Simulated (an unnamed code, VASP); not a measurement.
## CaHF2 in VASP and in the unnamed code

```
CELL_PARAMETERS angstrom
1.38554 -3.80363 0.00000
0.00000 2.15416 -3.42737
3.15441 3.30321 -0.31452
ATOMIC_POSITIONS crystal
Ca 0.00000 0.00000 0.00000
H 0.50000 0.50000 0.50000
F 0.40154 0.59846 0.20463
F 0.59846 0.40154 0.79537
```

Alike in both runs: functional r2SCAN; k mesh 6 × 6 × 6; occupations fermi-dirac, width 0.0181 eV; no spin polarisation.

The unnamed code relaxed the structure, and its values are those at the end. VASP's run is a single point on that final structure, the one shown.

```csv
,VASP,unnamed code
version,VASP 6.6.1,unnamed code
potentials or method,"VASP PAW PBE potentials, release 64 (Ca_sv, H, F)",PAW plane waves
plane-wave cutoff (eV),520,500
valence electrons in the cell,25,25
```

|  | VASP | unnamed code | unnamed code less VASP |
| --- | --- | --- | --- |
| gap on the k mesh at the Fermi level (eV) | none | none | - |
| pressure (GPa) | 0.2 | 0.0 | -0.17 |
| rms of the force components (eV/Å) | 0.028 | 0.001 | -0.0270 |

VASP's potentials were made for PBE, not for r2SCAN. A gap of «none» marks a metal or a gap that the smearing closes. The unnamed code's warnings: structure snapped to symmetry.

Cost of the runs:

|  | VASP | unnamed code |
| --- | --- | --- |
| wall time | not given | 28 s |
| run on | 1 core | 1 thread |
| processor | Intel Xeon Platinum 8259CL (Skylake/Cascade Lake) | Intel Xeon 6975P-C (Granite Rapids) |
| launch command | `mpirun -np 1 vasp_std > vasp.out` | `dft run input.yaml --threads 1 --pin off --max-ram 2560MiB --backend cpu --events-out ev --progress --plain --runs-dir out` |

Each run was timed once on a host shared with other jobs, which can slow it. The unnamed code's time covers its whole relaxation, of 12 steps. The unnamed code was a development build. These times show the scale of the cost.
